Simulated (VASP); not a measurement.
# Nb (Im-3m) in VASP: single point with LDA

Aim: the single point of Nb with LDA.

Program: VASP 6.6.1. These are calculated values, not measurements. Logs are shortened: lines on timing, memory, paths and dates and some standing lists are left out, and cuts for length are marked.

**1. The cell of the first run**

The structure is cubic, space group Im-3m (No. 229). The conventional cell has a = 3.270 Å, b = 3.270 Å, c = 3.270 Å, α = 90.00°, β = 90.00°, γ = 90.00°. Within 3.7 Å of Nb (site symmetry m-3m) lie 14 Nb at 2.83 to 3.27 Å.

**2. Single point, LDA**

INCAR reads:

```
SYSTEM = Nb
PREC     = Accurate       ! precision mode
ENCUT    = 500            ! plane-wave cutoff, eV
EDIFF    = 1E-6           ! SCF threshold, eV
ISMEAR   = 0              ! smearing method
SIGMA    = 0.1            ! smearing width, eV
LREAL    = .False.        ! projectors in reciprocal space
LASPH    = .True.         ! aspherical terms in the spheres
NELM     = 120            ! most SCF steps
ALGO     = Normal         ! electronic algorithm
ISIF     = 2              ! what is computed and relaxed
LWAVE    = .False.        ! write WAVECAR
LCHARG   = .False.        ! write CHGCAR
NBANDS   = 12             ! bands
GGA_COMPAT= .False.
```

KPOINTS reads:

```
Automatic mesh
0
Gamma
  8 8 8
  0 0 0
```

POSCAR reads:

```
Nb
1.0
   -1.6350000000      1.6350000000      1.6350000000
    1.6350000000     -1.6350000000      1.6350000000
    1.6350000000      1.6350000000     -1.6350000000
Nb
1
Direct
    0.0000000000      0.0000000000      0.0000000000
```

Potentials or basis: VASP PAW LDA potentials, release 64 (Nb_sv).

On the command line:

```console
> cat potpaw_LDA.64/Nb_sv/POTCAR > POTCAR
> mpirun -np 1 vasp_std > vasp.out
```

OUTCAR:

```text
SYSTEM = Nb
   PREC = Accurate
   ENCUT = 500
   EDIFF = 1E-6
   ISMEAR = 0
   LREAL = .False.
   LASPH = .True.
   NELM = 120
   ISIF = 2

 ion  position               nearest neighbor table
   1  0.000  0.000  0.000-

  LATTYP: Found a body centered cubic cell.
 ALAT       =     3.2700000000

  Lattice vectors:

 A1 = (  -1.6350000000,   1.6350000000,   1.6350000000)
 A2 = (   1.6350000000,  -1.6350000000,   1.6350000000)
 A3 = (   1.6350000000,   1.6350000000,  -1.6350000000)

Analysis of symmetry for initial positions (statically):
=====================================================================
 Subroutine PRICEL returns:
 Original cell was already a primitive cell.

 Routine SETGRP: Setting up the symmetry group for a
 body centered cubic supercell.

 Subroutine GETGRP returns: Found 48 space group operations
 (whereof 48 operations were pure point group operations)
 out of a pool of 48 trial point group operations.

The static configuration has the point symmetry O_h .

Analysis of symmetry for dynamics (positions and initial velocities):
=====================================================================
 Subroutine PRICEL returns:
 Original cell was already a primitive cell.

 Routine SETGRP: Setting up the symmetry group for a
 body centered cubic supercell.

 Subroutine GETGRP returns: Found 48 space group operations
 (whereof 48 operations were pure point group operations)
 out of a pool of 48 trial point group operations.

The dynamic configuration has the point symmetry O_h .

 Subroutine INISYM returns: Found 48 space group operations
 (whereof 48 operations are pure point group operations),
 and found     1 'primitive' translations

----------------------------------------------------------------------------------------

                                     Primitive cell

  volume of cell :      17.4829

  direct lattice vectors                    reciprocal lattice vectors
    -1.635000000  1.635000000  1.635000000     0.000000000  0.305810398  0.305810398
     1.635000000 -1.635000000  1.635000000     0.305810398  0.000000000  0.305810398
     1.635000000  1.635000000 -1.635000000     0.305810398  0.305810398  0.000000000

  length of vectors
     2.831903070  2.831903070  2.831903070     0.432481212  0.432481212  0.432481212

  position of ions in fractional coordinates (direct lattice)
     0.000000000  0.000000000  0.000000000

  ion indices of the primitive-cell ions
   primitive index   ion index
                 1           1
[... 80 lines left out ...]
   POTIM  = 0.5000    time-step for ionic-motion
   TEBEG  =    0.0;   TEEND  =   0.0 temperature during run
   PSTRESS=    0.0 pullay stress
   NELECT =      13.0000    total number of electrons
   NUPDOWN=      -1.0000    fix difference up-down
   EMIN   =  10.00;   EMAX   =-10.00  energy-range for DOS
   EFERMI =   0.00;   METHOD = LEGACY
   ISMEAR =     0;   SIGMA  =   0.10  broadening in eV -4-tet -1-fermi 0-gaus
   EFERMI_NEDOS =   21; number of points for ismear=-14 and -15
   IALGO  =     38    algorithm
   IMIX   =      4    mixing-type and parameters
     AMIX     =   0.40;   BMIX     =  1.00
     AMIX_MAG =   1.60;   BMIX_MAG =  1.00
  volume/ion in A,a.u.               =      17.48       117.98
  Fermi-wavevector in a.u.,A,eV,Ry     =   1.483149  2.802746 29.929167  2.199732
  Thomas-Fermi vector in A             =   2.596847
   LORBIT       =      0    0 simple, 1 ext, 2 COOP (PROOUT), +10 PAW based schemes
   GGA     = CA    functional components
   LHFCALC =     F    Hartree Fock is set to
   AEXX    =    0.0000 exact exchange contribution
   IVDW    =     0    specifies the selected vdW correction
   LEPSILON=     F    determine dielectric tensor
   LRPA    =     F    only Hartree local field effects (RPA)
 non-spin polarized calculation
 Gauss-broadening in eV      SIGMA  =   0.10
  energy-cutoff  :      500.00
  volume of cell :       17.48
 maximum number of plane-waves:       466
 NGX is ok and might be reduce to    24

 number of electron      13.0000001 magnetization

 Free energy of the ion-electron system (eV)
  ---------------------------------------------------
  ext. energy  EPLUGINS =         0.00000000
  ---------------------------------------------------
  free energy    TOTEN  =       -11.27675175 eV

  energy without entropy =      -11.26975073  energy(sigma->0) =      -11.27325124

 E-fermi :  11.2702     XC(G=0): -12.8731

 val. band max:       11.2525856172   @ k =   0.3750   0.2500   0.0000
 cond. band min:      11.2875242681   @ k =   0.2500   0.0000   0.0000
 fundamental gap:      0.0349386508
 Fermi energy:        11.2702224876

 k-point     1 :       0.0000    0.0000    0.0000
  band No.  band energies     occupation
      1     -42.6523      2.00000
      2     -18.0313      2.00000
      3     -18.0313      2.00000
      4     -18.0313      2.00000
      5       5.4356      2.00000
      6      11.7220      0.00000
      7      11.7220      0.00000
      8      11.7220      0.00000
      9      14.7287      0.00000
     10      14.7287      0.00000
     11      25.7344      0.00000
     12      25.7344      0.00000
[... 331 lines left out ...]
 k-point    24 :      -0.3750    0.3750    0.2500
  band No.  band energies     occupation
      1     -42.3078      2.00000
      2     -19.1504      2.00000
      3     -18.7162      2.00000
      4     -18.5841      2.00000
      5       8.9280      2.00000
      6       9.4673      2.00000
      7      12.3608      0.00000
      8      13.1447      0.00000
      9      16.0122      0.00000
     10      17.4409      0.00000
     11      25.5884      0.00000
     12      27.4931      0.00000

 [... further k-points ...]

------------------------ aborting loop because EDIFF is reached ----------------------------------------

  FORCE on cell =-STRESS in cart. coord.  units (eV):
  Direction    XX          YY          ZZ          XY          YZ          ZX
  --------------------------------------------------------------------------------------
  -------------------------------------------------------------------------------------
  Total       -0.3479388     -0.3479388     -0.3479388      0.0000000      0.0000000      0.0000000
  in kB      -31.8860091    -31.8860091    -31.8860091      0.0000000      0.0000000      0.0000000
  external PRESSURE =     -31.8860091 kB  Pullay stress =       0.0000000 kB

 VOLUME and BASIS-vectors are now :
 -----------------------------------------------------------------------------
  energy-cutoff  :      500.00
  volume of cell :       17.48
      direct lattice vectors                 reciprocal lattice vectors
    -1.635000000  1.635000000  1.635000000     0.000000000  0.305810398  0.305810398
     1.635000000 -1.635000000  1.635000000     0.305810398  0.000000000  0.305810398
     1.635000000  1.635000000 -1.635000000     0.305810398  0.305810398  0.000000000

 POSITION                                       TOTAL-FORCE (eV/Angst)
 -----------------------------------------------------------------------------------
      0.00000      0.00000      0.00000         0.000000     -0.000000      0.000000
 -----------------------------------------------------------------------------------
    total drift:                                0.000000      0.000000     -0.000000

  FREE ENERGIE OF THE ION-ELECTRON SYSTEM (eV)
  ---------------------------------------------------
  free  energy   TOTEN  =       -11.2767517518 eV

  energy  without entropy=      -11.2697507302  energy(sigma->0) =      -11.27325124
```

Wall time 5.1 s (1 thread of Intel Xeon 8481C, shared host); peak memory 0.12 GiB.

What came out:

* Free energy: -11.2768 eV
* Pressure: -3.2 GPa
* Band gap on the k mesh: zero (an odd number of electrons rules out a gap without spin polarisation)

Caveat: the cell stands under tension.

The gap in the log of VASP goes by the Fermi energy; the results here count the filled bands.